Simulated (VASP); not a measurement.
# Pb (P6_3/mmc) in VASP: a series of runs

Pb is run at these levels: r2SCAN; tasks: single point.

All numbers are computed with VASP 6.6.1; they aren't measurements. Logs are shortened: lines on timing, memory, paths and dates and some standing lists are left out, and cuts for length are marked.

### 1 The cell of the first run

It takes space group P6_3/mmc (No. 194, hexagonal). The conventional cell has a = 3.558 Å, b = 3.558 Å, c = 11.629 Å, α = 90.00°, β = 90.00°, γ = 120.00°. Pb (site symmetry -3m) has 12 Pb at 3.56 Å within 4.7 Å. Pb (site symmetry -6m2) has 12 Pb at 3.56 Å within 4.7 Å.

This isn't the form of Pb at room conditions, which is fcc.

### 2 Single point, r2SCAN

POSCAR reads:

```
Pb
1.0
    3.5584210808      0.0000000000      0.0000000000
   -1.7792105404      3.0816830533      0.0000000000
    0.0000000000      0.0000000000     11.6293752602
Pb
4
Direct
    0.0000000000      0.0000000000      0.0000000000
    0.3333333333      0.6666666667      0.2500000000
    0.0000000000      0.0000000000      0.5000000000
    0.6666666667      0.3333333333      0.7500000000
```

INCAR.step1 reads:

```
SYSTEM = Pb
PREC = Accurate ; ENCUT = 520
ISMEAR = 0 ; SIGMA = 0.1
LREAL = .False. ; LASPH = .True.
NELM = 100 ; NBANDS = 36
GGA = PE ; ALGO = Normal
EDIFF = 1E-4 ; LWAVE = .True.
LCHARG = .False.
```

INCAR.step2 reads:

```
SYSTEM = Pb
PREC = Accurate ; ENCUT = 520
EDIFF = 1E-6 ; ISMEAR = 0
SIGMA = 0.1 ; LREAL = .False.
LASPH = .True. ; NELM = 100
ALGO = Normal ; ISIF = 2
LWAVE = .False. ; LCHARG = .False.
METAGGA = R2SCAN ; LMIXTAU = .True.
NBANDS = 36 ; ISTART = 1
```

KPOINTS reads:

```
Automatic mesh
0
Gamma
  12 12 4
  0 0 0
```

Potentials or basis: VASP PAW PBE potentials, release 64 (Pb_d).

On the command line:

```console
$ cat potpaw_PBE.64/Pb_d/POTCAR > POTCAR
$ cp INCAR.step1 INCAR
$ mpirun -np 1 vasp_std > vasp.out
$ cp INCAR.step2 INCAR
$ mpirun -np 1 vasp_std > vasp.out
```

OUTCAR:

```text
SYSTEM = Pb
   PREC = Accurate
   ENCUT = 520
   EDIFF = 1E-6
   ISMEAR = 0
   LREAL = .False.
   LASPH = .True.
   NELM = 100
   ISIF = 2
   METAGGA = R2SCAN
   ISTART = 1

 ion  position               nearest neighbor table
   1  0.000  0.000  0.000-   2 3.56   4 3.56   2 3.56   4 3.56   4 3.56   2 3.56
   2  0.333  0.667  0.250-   1 3.56   3 3.56   1 3.56   3 3.56   1 3.56   3 3.56
   3  0.000  0.000  0.500-   2 3.56   4 3.56   2 3.56   4 3.56   4 3.56   2 3.56
   4  0.667  0.333  0.750-   1 3.56   3 3.56   1 3.56   3 3.56   1 3.56   3 3.56

  LATTYP: Found a hexagonal cell.
 ALAT       =     3.5584210808
 C/A-ratio  =     3.2681279130

  Lattice vectors:

 A1 = (   3.5584210808,   0.0000000000,   0.0000000000)
 A2 = (  -1.7792105404,   3.0816830533,   0.0000000000)
 A3 = (   0.0000000000,   0.0000000000,  11.6293752602)

Analysis of symmetry for initial positions (statically):
=====================================================================
 Subroutine PRICEL returns:
 Original cell was already a primitive cell.

 Routine SETGRP: Setting up the symmetry group for a
 hexagonal supercell.

 Subroutine GETGRP returns: Found 24 space group operations
 (whereof 12 operations were pure point group operations)
 out of a pool of 24 trial point group operations.

The static configuration has the point symmetry D_3d.
 The point group associated with its full space group is D_6h.

Analysis of symmetry for dynamics (positions and initial velocities):
=====================================================================
 Subroutine PRICEL returns:
 Original cell was already a primitive cell.

 Routine SETGRP: Setting up the symmetry group for a
 hexagonal supercell.

 Subroutine GETGRP returns: Found 24 space group operations
 (whereof 12 operations were pure point group operations)
 out of a pool of 24 trial point group operations.

The dynamic configuration has the point symmetry D_3d.
 The point group associated with its full space group is D_6h.

 Subroutine INISYM returns: Found 24 space group operations
 (whereof 12 operations are pure point group operations),
 and found     1 'primitive' translations

----------------------------------------------------------------------------------------

                                     Primitive cell

  volume of cell :     127.5269

  direct lattice vectors                    reciprocal lattice vectors
     3.558421081  0.000000000  0.000000000     0.281023515  0.162249002  0.000000000
    -1.779210540  3.081683053  0.000000000     0.000000000  0.324498004  0.000000000
     0.000000000  0.000000000 11.629375260     0.000000000  0.000000000  0.085989142

  length of vectors
     3.558421081  3.558421081 11.629375260     0.324498004  0.324498004  0.085989142

  position of ions in fractional coordinates (direct lattice)
     0.000000000  0.000000000  0.000000000
     0.333333333  0.666666667  0.250000000
     0.000000000  0.000000000  0.500000000
     0.666666667  0.333333333  0.750000000

  ion indices of the primitive-cell ions
   primitive index   ion index
                 1           1
                 2           2
                 3           3
                 4           4

----------------------------------------------------------------------------------------

 KPOINTS: Automatic mesh

Automatic generation of k-mesh.
 Grid dimensions read from file:
 generate k-points for:   12   12    4

 Generating k-lattice:

  Cartesian coordinates                     Fractional coordinates (reciprocal lattice)
     0.023418626  0.013520750  0.000000000     0.083333333  0.000000000  0.000000000
     0.000000000  0.027041500  0.000000000     0.000000000  0.083333333  0.000000000
     0.000000000  0.000000000  0.021497285     0.000000000  0.000000000  0.250000000

  Length of vectors
     0.027041500  0.027041500  0.021497285

  Shift w.r.t. Gamma in fractional coordinates (k-lattice)
     0.000000000  0.000000000  0.000000000

 Subroutine IBZKPT returns following result:
 ===========================================

 Found     57 irreducible k-points:

 Following reciprocal coordinates:
            Coordinates               Weight
  0.000000  0.000000  0.000000      1.000000
  0.083333 -0.000000  0.000000      6.000000
  0.166667 -0.000000  0.000000      6.000000
  0.250000 -0.000000  0.000000      6.000000
  0.333333 -0.000000  0.000000      6.000000
  0.416667 -0.000000  0.000000      6.000000
[... 16 lines left out ...]
  0.250000 -0.000000  0.250000     12.000000
  0.333333 -0.000000  0.250000     12.000000
 [... further k-points ...]
   k-points           NKPTS =     57   k-points in BZ     NKDIM =     57   number of bands    NBANDS=     36
   number of dos      NEDOS =    301   number of ions     NIONS =      4
   total plane-waves  NPLWV =  70560
   dimension x,y,z NGX =    28 NGY =   28 NGZ =   90
   dimension x,y,z NGXF=    56 NGYF=   56 NGZF=  180
   ions per type =               4
   NGX,Y,Z   is equivalent  to a cutoff of  13.08, 13.08, 12.87 a.u.
   NGXF,Y,Z  is equivalent  to a cutoff of  26.16, 26.16, 25.73 a.u.
 SYSTEM =  Pb
   PREC   = accura    normal or accurate (medium, high low for compatibility)
   ISTART =      1    job   : 0-new  1-cont  2-samecut
   ICHARG =      0    charge: 1-file 2-atom 10-const
   ISPIN  =      1    spin polarized calculation?
   LNONCOLLINEAR =      F non collinear calculations
   LSORBIT =      F    spin-orbit coupling
   LASPH  =      T    aspherical Exc in radial PAW
   ENCUT  =  520.0 eV  38.22 Ry    6.18 a.u.   6.62  6.62 21.62*2*pi/ulx,y,z
   NELM   =    100;   NELMIN=  2; NELMDL=  0     # of ELM steps
   EDIFF  = 0.1E-05   stopping-criterion for ELM
   LREAL  =      F    real-space projection
   EDIFFG = 0.1E-04   stopping-criterion for IOM
   NSW    =      0    number of steps for IOM
   IBRION =     -1    ionic relax: 0-MD 1-quasi-New 2-CG
   NFREE  =      0    steps in history (QN), initial steepest desc. (CG)
   ISIF   =      2    stress and relaxation
   ISYM   =      2    0-nonsym 1-usesym 2-fastsym
   POTIM  = 0.5000    time-step for ionic-motion
   TEBEG  =    0.0;   TEEND  =   0.0 temperature during run
   PSTRESS=    0.0 pullay stress
   NELECT =      56.0000    total number of electrons
   NUPDOWN=      -1.0000    fix difference up-down
   EMIN   =  10.00;   EMAX   =-10.00  energy-range for DOS
   EFERMI =   0.00;   METHOD = LEGACY
   ISMEAR =     0;   SIGMA  =   0.10  broadening in eV -4-tet -1-fermi 0-gaus
   EFERMI_NEDOS =   21; number of points for ismear=-14 and -15
   IALGO  =     38    algorithm
   IMIX   =      4    mixing-type and parameters
     AMIX     =   0.40;   BMIX     =  1.00
     AMIX_MAG =   1.60;   BMIX_MAG =  1.00
  volume/ion in A,a.u.               =      31.88       215.15
  Fermi-wavevector in a.u.,A,eV,Ry     =   1.244334  2.351450 21.066811  1.548367
  Thomas-Fermi vector in A             =   2.378605
   LORBIT       =      0    0 simple, 1 ext, 2 COOP (PROOUT), +10 PAW based schemes
   METAGGA = R2SCAN    functional components
   LHFCALC =     F    Hartree Fock is set to
   AEXX    =    0.0000 exact exchange contribution
   IVDW    =     0    specifies the selected vdW correction
   LEPSILON=     F    determine dielectric tensor
   LRPA    =     F    only Hartree local field effects (RPA)
 non-spin polarized calculation
 Gauss-broadening in eV      SIGMA  =   0.10
  energy-cutoff  :      520.00
  volume of cell :      127.53
 maximum number of plane-waves:      3499
 NGX is ok and might be reduce to    28

 number of electron      55.9999993 magnetization

 Free energy of the ion-electron system (eV)
  ---------------------------------------------------
  ext. energy  EPLUGINS =         0.00000000
  ---------------------------------------------------
  free energy    TOTEN  =      -225.08364676 eV

  energy without entropy =     -225.07385075  energy(sigma->0) =     -225.07874876

 E-fermi :   6.7428     XC(G=0): -10.6569

 val. band max:        6.6980120805   @ k =   0.5000  -0.0000   0.0000
 cond. band min:       6.7676128824   @ k =   0.2500   0.2500   0.5000
 fundamental gap:      0.0696008019
 Fermi energy:         6.7427814172

 k-point     1 :       0.0000    0.0000    0.0000
  band No.  band energies     occupation
      1     -11.0422      2.00000
      2     -11.0274      2.00000
      3     -11.0244      2.00000
      4     -11.0209      2.00000
      5     -11.0138      2.00000
      6     -11.0138      2.00000
[... 28 lines left out ...]
     35      13.9598      0.00000
     36      14.0328      0.00000

 k-point     2 :       0.0833   -0.0000    0.0000
  band No.  band energies     occupation
      1     -11.0384      2.00000
      2     -11.0321      2.00000
      3     -11.0241      2.00000
      4     -11.0171      2.00000
      5     -11.0122      2.00000
      6     -11.0121      2.00000
[... 28 lines left out ...]
     35      13.9004      0.00000
     36      14.0555      0.00000

 k-point     3 :       0.1667   -0.0000    0.0000
  band No.  band energies     occupation
      1     -11.0611      2.00000
      2     -11.0407      2.00000
      3     -11.0380      2.00000
      4     -11.0085      2.00000
      5     -11.0007      2.00000
      6     -10.9861      2.00000
[... 28 lines left out ...]
     35      13.3712      0.00000
     36      13.8526      0.00000
[... 742 lines left out ...]
 k-point    23 :       0.2500   -0.0000    0.2500
  band No.  band energies     occupation
      1     -11.0920      2.00000
      2     -11.0734      2.00000
      3     -11.0413      2.00000
      4     -11.0109      2.00000
      5     -11.0002      2.00000
      6     -10.9902      2.00000
[... 28 lines left out ...]
     35      12.3419      0.00000
     36      13.0721      0.00000

 k-point    24 :       0.3333   -0.0000    0.2500
  band No.  band energies     occupation
      1     -11.1214      2.00000
      2     -11.0960      2.00000
      3     -11.0565      2.00000
      4     -11.0307      2.00000
      5     -11.0227      2.00000
      6     -11.0038      2.00000
[... 28 lines left out ...]
     35      11.4943      0.00000
     36      12.4943      0.00000

 [... further k-points ...]

------------------------ aborting loop because EDIFF is reached ----------------------------------------

  FORCE on cell =-STRESS in cart. coord.  units (eV):
  Direction    XX          YY          ZZ          XY          YZ          ZX
  --------------------------------------------------------------------------------------
  -------------------------------------------------------------------------------------
  Total       -0.8394948     -0.8394948     -0.8544732      0.0000000      0.0000000      0.0000000
  in kB      -10.5469503    -10.5469503    -10.7351310      0.0000000      0.0000000      0.0000000
  external PRESSURE =     -10.6096772 kB  Pullay stress =       0.0000000 kB

 VOLUME and BASIS-vectors are now :
 -----------------------------------------------------------------------------
  energy-cutoff  :      520.00
  volume of cell :      127.53
      direct lattice vectors                 reciprocal lattice vectors
     3.558421081  0.000000000  0.000000000     0.281023515  0.162249002  0.000000000
    -1.779210540  3.081683053  0.000000000     0.000000000  0.324498004  0.000000000
     0.000000000  0.000000000 11.629375260     0.000000000  0.000000000  0.085989142

 POSITION                                       TOTAL-FORCE (eV/Angst)
 -----------------------------------------------------------------------------------
      0.00000      0.00000      0.00000         0.000000      0.000000      0.000000
     -0.00000      2.05446      2.90734        -0.000000      0.000000      0.000000
      0.00000      0.00000      5.81469         0.000000      0.000000      0.000000
      1.77921      1.02723      8.72203        -0.000000     -0.000000     -0.000000
 -----------------------------------------------------------------------------------
    total drift:                                0.000000     -0.000000      0.000000

  FREE ENERGIE OF THE ION-ELECTRON SYSTEM (eV)
  ---------------------------------------------------
  free  energy   TOTEN  =      -225.0836467614 eV

  energy  without entropy=     -225.0738507531  energy(sigma->0) =     -225.07874876
```

It took 28 min on 1 thread of Intel Xeon 8259CL, shared host; peak memory 0.4 GiB.

Results:

```yaml
Free_energy: -225.0836 eV
Pressure: -1.1 GPa
Band_gap_on_the_k_mesh: zero (bands 28 and 29 overlap by 7.62 eV)
```

Caveat: the PAW data sets were made with another functional, which shifts forces and pressure a little; spin-orbit coupling is left out, which moves the levels of the heavy elements.

### 3 Single point, r2SCAN

This run uses another cell than the first one, of 18.07 Å³/atom.

POSCAR reads:

```
Pb
1.0
    2.9362602714      0.0000000000      0.0000000000
   -1.4681301357      2.5428759872      0.0000000000
    0.0000000000      0.0000000000      9.6816403214
Pb
4
Direct
    0.0000000000      0.0000000000      0.0000000000
    0.3333333333      0.6666666667      0.2500000000
    0.0000000000      0.0000000000      0.5000000000
    0.6666666667      0.3333333333      0.7500000000
```

INCAR.step1 reads:

```
PREC = Accurate ; ENCUT = 520
ISMEAR = 0 ; SIGMA = 0.1
LREAL = F ; LASPH = T
NELM = 60 ; NBANDS = 36
GGA = PE ; ALGO = Normal
EDIFF = 1E-4 ; LWAVE = T
LCHARG = F
```

INCAR.step2 reads:

```
PREC = Accurate ; ENCUT = 520
EDIFF = 1E-7 ; ISMEAR = 0
SIGMA = 0.1 ; LREAL = F
LASPH = T ; NELM = 60
ALGO = Normal ; ISIF = 2
LWAVE = F ; LCHARG = F
METAGGA = R2SCAN ; LMIXTAU = T
NBANDS = 36 ; ISTART = 1
```

KPOINTS reads:

```
regular mesh
0
Gamma
  18 18 4
```

Potentials or basis: VASP PAW PBE potentials, release 64 (Pb_d).

On the command line:

```console
$ cat potpaw_PBE.64/Pb_d/POTCAR > POTCAR
$ cp INCAR.step1 INCAR
$ mpirun -np 1 vasp_std > vasp.out
$ cp INCAR.step2 INCAR
$ mpirun -np 1 vasp_std > vasp.out
```

OUTCAR:

```text
PREC = Accurate
   ENCUT = 520
   EDIFF = 1E-7
   ISMEAR = 0
   LREAL = F
   LASPH = T
   NELM = 60
   ISIF = 2
   METAGGA = R2SCAN
   ISTART = 1

 ion  position               nearest neighbor table
   1  0.000  0.000  0.000-   2 2.96   4 2.96   4 2.96   2 2.96   4 2.96   2 2.96
   2  0.333  0.667  0.250-   1 2.96   3 2.96   1 2.96   3 2.96   1 2.96   3 2.96
   3  0.000  0.000  0.500-   2 2.96   4 2.96   4 2.96   2 2.96   4 2.96   2 2.96
   4  0.667  0.333  0.750-   1 2.96   3 2.96   1 2.96   3 2.96   1 2.96   3 2.96

[... 1139 lines left out ...]
  Direction    XX          YY          ZZ          XY          YZ          ZX
  --------------------------------------------------------------------------------------
  -------------------------------------------------------------------------------------
  Total       40.8287106     40.8287106     40.8375128      0.0000000     -0.0000000      0.0000000
  in kB      904.9145535    904.9145535    905.1096428      0.0000000     -0.0000000      0.0000000
  external PRESSURE =     904.9795832 kB  Pullay stress =       0.0000000 kB

 VOLUME and BASIS-vectors are now :
 -----------------------------------------------------------------------------
  energy-cutoff  :      520.00
  volume of cell :       72.29
      direct lattice vectors                 reciprocal lattice vectors
     2.936260271  0.000000000  0.000000000     0.340569264  0.196627756  0.000000000
    -1.468130136  2.542875987  0.000000000     0.000000000  0.393255513  0.000000000
     0.000000000  0.000000000  9.681640321     0.000000000  0.000000000  0.103288282

 POSITION                                       TOTAL-FORCE (eV/Angst)
 -----------------------------------------------------------------------------------
      0.00000      0.00000      0.00000         0.000000      0.000000      0.000000
     -0.00000      1.69525      2.42041        -0.000000     -0.000000     -0.000000
      0.00000      0.00000      4.84082         0.000000      0.000000      0.000000
      1.46813      0.84763      7.26123         0.000000      0.000000      0.000000
 -----------------------------------------------------------------------------------
    total drift:                               -0.000000      0.000000      0.000000

  FREE ENERGIE OF THE ION-ELECTRON SYSTEM (eV)
  ---------------------------------------------------
  free  energy   TOTEN  =      -216.4438298920 eV

  energy  without entropy=     -216.4377322275  energy(sigma->0) =     -216.44078106
```

OSZICAR.step1:

```text
N       E                     dE             d eps       ncg     rms          rms(c)
DAV:   1     0.735725176993E+03    0.73573E+03   -0.27497E+04  8008   0.227E+03
DAV:   2     0.721477129176E+02   -0.66358E+03   -0.65287E+03  8020   0.557E+02
DAV:   3    -0.227025978675E+01   -0.74418E+02   -0.72968E+02  9096   0.232E+02
DAV:   4    -0.545222094448E+01   -0.31820E+01   -0.31623E+01 10068   0.527E+01
DAV:   5    -0.553959308103E+01   -0.87372E-01   -0.87359E-01 12212   0.754E+00    0.305E+00
DAV:   6    -0.533696312560E+01    0.20263E+00   -0.14737E-01 10956   0.588E+00    0.153E+00
DAV:   7    -0.524943456097E+01    0.87529E-01   -0.90724E-02 11272   0.402E+00    0.224E-01
DAV:   8    -0.524465225586E+01    0.47823E-02   -0.98058E-03 10500   0.120E+00    0.296E-02
DAV:   9    -0.524465632798E+01   -0.40721E-05   -0.18046E-04  6144   0.190E-01
   1 F= -.52446563E+01 E0= -.52414425E+01  d E =-.642766E-02
```

Run time: 22 min. Hardware: 1 thread of Intel Xeon 8259CL, shared host; peak memory 0.34 GiB.

What came out:

```yaml
Free_energy: -216.4438 eV
Pressure: 90.5 GPa
Band_gap_on_the_k_mesh: zero (bands 28 and 29 overlap by 13.30 eV)
```

Levels at points of the mesh, in eV from the Fermi level:
```
           k point  band 26  band 27  band 28  band 29  band 30  band 31
(0.00, 0.00, 0.00)     1.50     1.50     9.12     9.12     9.35     9.49
(0.50, 0.00, 0.00)    -7.25    -3.05    -2.92    -0.80     0.98     2.38
(0.00, 0.00, 0.50)    -3.97     7.22     7.22     9.57     9.57     9.57
(0.50, 0.00, 0.50)    -5.50    -4.83    -4.83     1.73     1.73     3.08
```

Caveat: the cell stands under pressure; the PAW data sets were made with another functional, which shifts forces and pressure a little; spin-orbit coupling is left out, which moves the levels of the heavy elements.

The gap in the log of VASP goes by the Fermi energy; the results here count the filled bands.